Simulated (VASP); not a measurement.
# B (R-3m) in VASP: relaxation of cell and atoms with PBE+D3(BJ)

Aim: the relaxation of cell and atoms of B with PBE+D3(BJ).

All numbers are computed with VASP 6.6.1; they aren't measurements. Logs are shortened: lines on timing, memory, paths and dates and some standing lists are left out, and cuts for length are marked.

## (1) The cell of the first run

The structure is trigonal, space group R-3m (No. 166). The conventional cell has a = 4.898 Å, b = 4.898 Å, c = 12.524 Å, α = 90.00°, β = 90.00°, γ = 120.00°. B (site symmetry m) has 6 B at 1.67 to 1.80 Å within 2.2 Å. Within 2.4 Å of B (site symmetry m) lie 7 B at 1.77 to 2.01 Å.

## (2) Relaxation of cell and atoms, PBE+D3(BJ)

The input, INCAR:

```
SYSTEM = B
PREC = Accurate
ENCUT = 600
EDIFF = 1E-6
ISMEAR = 0
SIGMA = 0.02
LREAL = .FALSE.
LASPH = .TRUE.
NELM = 100
ALGO = Normal
ISIF = 3
LWAVE = .FALSE.
LCHARG = .FALSE.
GGA = PE
IVDW = 12
IBRION = 2
NSW = 100
EDIFFG = -0.005
```

The input, KPOINTS:

```
Automatic mesh
0
G
  9 9 9
  0 0 0
```

The input, POSCAR:

```
B
1.0
    2.4491963929      1.4140441968      4.1747204365
   -2.4491963929      1.4140441968      4.1747204365
    0.0000000000     -2.8280883935      4.1747204365
B
12
Direct
    0.0099700400      0.6542851200      0.0099700400
    0.0099700400      0.0099700400      0.6542851200
    0.6542851200      0.0099700400      0.0099700400
    0.3457148800      0.9900299600      0.9900299600
    0.9900299600      0.3457148800      0.9900299600
    0.9900299600      0.9900299600      0.3457148800
    0.2205655700      0.6316348300      0.2205655700
    0.2205655700      0.2205655700      0.6316348300
    0.6316348300      0.2205655700      0.2205655700
    0.3683651700      0.7794344300      0.7794344300
    0.7794344300      0.3683651700      0.7794344300
    0.7794344300      0.7794344300      0.3683651700
```

Potentials or basis: VASP PAW PBE potentials, release 64 (B).

Run with:

```
$ cat potpaw_PBE.64/B/POTCAR > POTCAR
$ mpirun -np 1 vasp_std > vasp.out
```

OUTCAR:

```text
SYSTEM = B
   PREC = Accurate
   ENCUT = 600
   EDIFF = 1E-6
   ISMEAR = 0
   LREAL = .FALSE.
   LASPH = .TRUE.
   NELM = 100
   ISIF = 3
   GGA = PE
   IVDW = 12
   IBRION = 2
   NSW = 100
   EDIFFG = -0.005
 IVDW          = 12

 ion  position               nearest neighbor table
   1  0.010  0.654  0.010-   5 1.67   3 1.74   2 1.74   7 1.79  12 1.80  10 1.80
   2  0.010  0.010  0.654-   6 1.67   3 1.74   1 1.74   8 1.79  10 1.80  11 1.80
   3  0.654  0.010  0.010-   4 1.67   1 1.74   2 1.74   9 1.79  12 1.80  11 1.80
   4  0.346  0.990  0.990-   3 1.67   5 1.74   6 1.74  10 1.79   8 1.80   7 1.80
   5  0.990  0.346  0.990-   1 1.67   4 1.74   6 1.74  11 1.79   8 1.80   9 1.80
   6  0.990  0.990  0.346-   2 1.67   4 1.74   5 1.74  12 1.79   9 1.80   7 1.80
   7  0.221  0.632  0.221-  12 1.77  10 1.77   1 1.79   6 1.80   4 1.80   9 2.01   8 2.01
   8  0.221  0.221  0.632-  10 1.77  11 1.77   2 1.79   4 1.80   5 1.80   7 2.01   9 2.01
   9  0.632  0.221  0.221-  12 1.77  11 1.77   3 1.79   6 1.80   5 1.80   7 2.01   8 2.01
  10  0.368  0.779  0.779-   8 1.77   7 1.77   4 1.79   2 1.80   1 1.80  11 2.01  12 2.01
  11  0.779  0.368  0.779-   8 1.77   9 1.77   5 1.79   2 1.80   3 1.80  10 2.01  12 2.01
  12  0.779  0.779  0.368-   7 1.77   9 1.77   6 1.79   3 1.80   1 1.80  10 2.01  11 2.01

  LATTYP: Found a trigonal (rhomboedric) cell.
 ALAT       =     5.0424572070
 COS(alpha) =     0.5281621509

  Lattice vectors:

 A1 = (   2.4491963929,   1.4140441968,   4.1747204365)
 A2 = (  -2.4491963929,   1.4140441968,   4.1747204365)
 A3 = (   0.0000000000,  -2.8280883935,   4.1747204365)

Analysis of symmetry for initial positions (statically):
=====================================================================
 Subroutine PRICEL returns:
 Original cell was already a primitive cell.

 Routine SETGRP: Setting up the symmetry group for a
 trigonal (rhombohedral) supercell.

 Subroutine GETGRP returns: Found 12 space group operations
 (whereof 12 operations were pure point group operations)
 out of a pool of 12 trial point group operations.

The static configuration has the point symmetry D_3d.

Analysis of symmetry for dynamics (positions and initial velocities):
=====================================================================
 Subroutine PRICEL returns:
 Original cell was already a primitive cell.

 Routine SETGRP: Setting up the symmetry group for a
 trigonal (rhombohedral) supercell.

 Subroutine GETGRP returns: Found 12 space group operations
 (whereof 12 operations were pure point group operations)
 out of a pool of 12 trial point group operations.

The dynamic configuration has the point symmetry D_3d.

 Subroutine INISYM returns: Found 12 space group operations
 (whereof 12 operations are pure point group operations),
 and found     1 'primitive' translations

----------------------------------------------------------------------------------------

                                     Primitive cell

  volume of cell :      86.7492

  direct lattice vectors                    reciprocal lattice vectors
     2.449196393  1.414044197  4.174720437     0.204148594  0.117865246  0.079845666
    -2.449196393  1.414044197  4.174720437    -0.204148594  0.117865246  0.079845666
     0.000000000 -2.828088393  4.174720437     0.000000000 -0.235730491  0.079845666

  length of vectors
     5.042457207  5.042457207  5.042457207     0.248885907  0.248885907  0.248885907

  position of ions in fractional coordinates (direct lattice)
     0.009970040  0.654285120  0.009970040
     0.009970040  0.009970040  0.654285120
     0.654285120  0.009970040  0.009970040
     0.345714880  0.990029960  0.990029960
     0.990029960  0.345714880  0.990029960
     0.990029960  0.990029960  0.345714880
     0.220565570  0.631634830  0.220565570
     0.220565570  0.220565570  0.631634830
     0.631634830  0.220565570  0.220565570
     0.368365170  0.779434430  0.779434430
     0.779434430  0.368365170  0.779434430
     0.779434430  0.779434430  0.368365170

  ion indices of the primitive-cell ions
   primitive index   ion index
                 1           1
                 2           2
                 3           3
                 4           4
                 5           5
                 6           6
                 7           7
                 8           8
                 9           9
                10          10
                11          11
                12          12

----------------------------------------------------------------------------------------

 KPOINTS: Automatic mesh

Automatic generation of k-mesh.
 Grid dimensions read from file:
 generate k-points for:    9    9    9

 Generating k-lattice:

  Cartesian coordinates                     Fractional coordinates (reciprocal lattice)
     0.022683177  0.013096138  0.008871741     0.111111111  0.000000000  0.000000000
    -0.022683177  0.013096138  0.008871741     0.000000000  0.111111111  0.000000000
     0.000000000 -0.026192277  0.008871741    -0.000000000 -0.000000000  0.111111111

  Length of vectors
     0.027653990  0.027653990  0.027653990

  Shift w.r.t. Gamma in fractional coordinates (k-lattice)
     0.000000000  0.000000000  0.000000000

 Subroutine IBZKPT returns following result:
 ===========================================

 Found     85 irreducible k-points:

 Following reciprocal coordinates:
            Coordinates               Weight
  0.000000  0.000000  0.000000      1.000000
  0.111111  0.000000  0.000000      6.000000
  0.222222  0.000000  0.000000      6.000000
  0.333333 -0.000000  0.000000      6.000000
  0.444444  0.000000  0.000000      6.000000
  0.111111  0.111111  0.000000      6.000000
[... 16 lines left out ...]
 -0.333333  0.333333  0.000000      6.000000
  0.444444  0.444444  0.000000      6.000000
 [... further k-points ...]
   k-points           NKPTS =     85   k-points in BZ     NKDIM =     85   number of bands    NBANDS=     25
   number of dos      NEDOS =    301   number of ions     NIONS =     12
   total plane-waves  NPLWV =  64000
   dimension x,y,z NGX =    40 NGY =   40 NGZ =   40
   dimension x,y,z NGXF=    80 NGYF=   80 NGZF=   80
   ions per type =              12
   NGX,Y,Z   is equivalent  to a cutoff of  13.19, 13.19, 13.19 a.u.
   NGXF,Y,Z  is equivalent  to a cutoff of  26.38, 26.38, 26.38 a.u.
 SYSTEM =  B
   PREC   = accura    normal or accurate (medium, high low for compatibility)
   ISTART =      0    job   : 0-new  1-cont  2-samecut
   ICHARG =      2    charge: 1-file 2-atom 10-const
   ISPIN  =      1    spin polarized calculation?
   LNONCOLLINEAR =      F non collinear calculations
   LSORBIT =      F    spin-orbit coupling
   LASPH  =      T    aspherical Exc in radial PAW
   ENCUT  =  600.0 eV  44.10 Ry    6.64 a.u.  10.07 10.07 10.07*2*pi/ulx,y,z
   NELM   =    100;   NELMIN=  2; NELMDL= -5     # of ELM steps
   EDIFF  = 0.1E-05   stopping-criterion for ELM
   LREAL  =      F    real-space projection
   EDIFFG = -.5E-02   stopping-criterion for IOM
   NSW    =    100    number of steps for IOM
   IBRION =      2    ionic relax: 0-MD 1-quasi-New 2-CG
   NFREE  =      1    steps in history (QN), initial steepest desc. (CG)
   ISIF   =      3    stress and relaxation
   ISYM   =      2    0-nonsym 1-usesym 2-fastsym
   POTIM  = 0.5000    time-step for ionic-motion
   TEBEG  =    0.0;   TEEND  =   0.0 temperature during run
   PSTRESS=    0.0 pullay stress
   NELECT =      36.0000    total number of electrons
   NUPDOWN=      -1.0000    fix difference up-down
   EMIN   =  10.00;   EMAX   =-10.00  energy-range for DOS
   EFERMI =   0.00;   METHOD = LEGACY
   ISMEAR =     0;   SIGMA  =   0.02  broadening in eV -4-tet -1-fermi 0-gaus
   EFERMI_NEDOS =   21; number of points for ismear=-14 and -15
   IALGO  =     38    algorithm
   IMIX   =      4    mixing-type and parameters
     AMIX     =   0.40;   BMIX     =  1.00
     AMIX_MAG =   1.60;   BMIX_MAG =  1.00
  volume/ion in A,a.u.               =       7.23        48.78
  Fermi-wavevector in a.u.,A,eV,Ry     =   1.221108  2.307559 20.287697  1.491104
  Thomas-Fermi vector in A             =   2.356301
   LORBIT       =      0    0 simple, 1 ext, 2 COOP (PROOUT), +10 PAW based schemes
   GGA     = PE    functional components
   LHFCALC =     F    Hartree Fock is set to
   AEXX    =    0.0000 exact exchange contribution
   IVDW    =    12    specifies the selected vdW correction
   LEPSILON=     F    determine dielectric tensor
   LRPA    =     F    only Hartree local field effects (RPA)
 conjugate gradient relaxation of ions
 non-spin polarized calculation
 Gauss-broadening in eV      SIGMA  =   0.02
  energy-cutoff  :      600.00
  volume of cell :       86.75
 maximum number of plane-waves:      2932
   NGX = 21   NGY = 21   NGZ = 21

--------------------------------------- Ionic step        1  -------------------------------------------

 number of electron      36.0000000 magnetization

 Free energy of the ion-electron system (eV)
  ---------------------------------------------------
  ext. energy  EPLUGINS =         0.00000000
  ---------------------------------------------------
  free energy    TOTEN  =       -80.46624221 eV

  energy without entropy =      -80.46624221  energy(sigma->0) =      -80.46624221

------------------------ aborting loop because EDIFF is reached ----------------------------------------

 Edisp (eV)   -2.46608

 E8    (eV) :    -0.8168

  FORCE on cell =-STRESS in cart. coord.  units (eV):
  Direction    XX          YY          ZZ          XY          YZ          ZX
  --------------------------------------------------------------------------------------
  -------------------------------------------------------------------------------------
  Total      -2.11196    -2.11196    -1.89189     0.00000    -0.00000     0.00000
  in kB     -39.00592   -39.00592   -34.94140     0.00000    -0.00000     0.00000
  external pressure =      -37.65 kB  Pullay stress =        0.00 kB
[... 381 lines left out ...]
  energy  without entropy=      -82.9587374898  energy(sigma->0) =      -82.95873749

--------------------------------------- Ionic step        9  -------------------------------------------

 number of electron      36.0000000 magnetization

 Free energy of the ion-electron system (eV)
  ---------------------------------------------------
  ext. energy  EPLUGINS =         0.00000000
  ---------------------------------------------------
  free energy    TOTEN  =       -80.44077355 eV

  energy without entropy =      -80.44077355  energy(sigma->0) =      -80.44077355

 E-fermi :   6.3435     XC(G=0): -11.6522

 val. band max:        6.1858123007   @ k =   0.4444   0.4444   0.4444
 cond. band min:       7.5640370910   @ k =   0.0000   0.0000   0.0000
 fundamental gap:      1.3782247903
 Fermi energy:         6.3434776447

 k-point     1 :       0.0000    0.0000    0.0000
  band No.  band energies     occupation
      1     -10.2304      2.00000
      2      -4.3935      2.00000
      3      -4.1276      2.00000
      4      -4.1276      2.00000
      5      -3.1751      2.00000
      6      -2.4799      2.00000
[... 661 lines left out ...]
     24      11.7722      0.00000
     25      12.1112      0.00000

 [... further k-points ...]

------------------------ aborting loop because EDIFF is reached ----------------------------------------

 Edisp (eV)   -2.51798

 E8    (eV) :    -0.8340

  FORCE on cell =-STRESS in cart. coord.  units (eV):
  Direction    XX          YY          ZZ          XY          YZ          ZX
  --------------------------------------------------------------------------------------
  -------------------------------------------------------------------------------------
  Total      -0.01120    -0.01120     0.01392     0.00000     0.00000     0.00000
  in kB      -0.21116    -0.21116     0.26239     0.00000     0.00000     0.00000
  external pressure =       -0.05 kB  Pullay stress =        0.00 kB
[... 27 lines left out ...]
  FREE ENERGIE OF THE ION-ELECTRON SYSTEM (eV)
  ---------------------------------------------------
  free  energy   TOTEN  =       -82.9587494021 eV

  energy  without entropy=      -82.9587494021  energy(sigma->0) =      -82.95874940

 reached required accuracy - stopping structural energy minimisation
```

It took 8.3 min on 1 thread of Intel Xeon 6975P-C (Granite Rapids), shared host; peak memory 0.34 GiB.

What came out:

| Quantity | Value |
| --- | --- |
| Free energy | -82.9587 eV |
| Relaxed volume | 7.08 Å³/atom |
| Relaxed cell | a = 5.013 Å, b = 5.013 Å, c = 5.013 Å, α = 58.00°, β = 58.00°, γ = 58.00° |
| Space group after relaxing (to 0.1 Å) | R-3m (No. 166) |
| Energy gained by relaxing | 2.2 meV/atom |
| Ionic steps | 9 |
| Pressure after relaxing | 0.0 GPa |
| Band gap on the k mesh | 1.38 eV (least direct gap 1.71 eV) |
| Dispersion energy per atom | -0.210 eV |

Forces in eV/Å, atoms in the order of the input:
```
B   -0.001  0.001 -0.001
B    0.000 -0.001 -0.001
B    0.001  0.001 -0.001
B   -0.001 -0.001  0.001
B    0.001 -0.001  0.001
B    0.000  0.001  0.001
B    0.001  0.000 -0.002
B    0.000  0.001 -0.002
B   -0.001  0.000 -0.002
B    0.001  0.000  0.002
B   -0.001  0.000  0.002
B    0.000 -0.001  0.002
```

Step by step:
| step | energy change (eV) | largest force (eV/Å) | pressure (GPa) | volume (Å³) |
| --- | --- | --- | --- | --- |
| 1 | 0.0000 | 0.1498 | -3.77 | 86.75 |
| 2 | -0.0225 | 0.1309 | 1.49 | 84.63 |
| 3 | -0.0237 | 0.1355 | 0.51 | 85.01 |
| 4 | -0.0255 | 0.0844 | -0.20 | 85.00 |
| 5 | -0.0261 | 0.0405 | 0.03 | 85.01 |
| 6 | -0.0263 | 0.0427 | -0.02 | 85.02 |
| 7 | -0.0264 | 0.0198 | 0.00 | 85.02 |
| 8 | -0.0264 | 0.0123 | 0.00 | 85.02 |
| 9 | -0.0264 | 0.0024 | -0.01 | 85.02 |

Final structure:
```yaml
crystal:
  lattice:
    - [2.43056, 1.40329, 4.15430]
    - [-2.43056, 1.40329, 4.15430]
    - [0.00000, -2.80657, 4.15430]
  atoms:
    - { symbol: B, position: [0.01063, 0.65350, 0.01063] }
    - { symbol: B, position: [0.01063, 0.01063, 0.65350] }
    - { symbol: B, position: [0.65350, 0.01063, 0.01063] }
    - { symbol: B, position: [0.34650, 0.98937, 0.98937] }
    - { symbol: B, position: [0.98937, 0.34650, 0.98937] }
    - { symbol: B, position: [0.98937, 0.98937, 0.34650] }
    - { symbol: B, position: [0.22197, 0.62934, 0.22197] }
    - { symbol: B, position: [0.22197, 0.22197, 0.62934] }
    - { symbol: B, position: [0.62934, 0.22197, 0.22197] }
    - { symbol: B, position: [0.37066, 0.77803, 0.77803] }
    - { symbol: B, position: [0.77803, 0.37066, 0.77803] }
    - { symbol: B, position: [0.77803, 0.77803, 0.37066] }
```

A k mesh can miss the band edges.
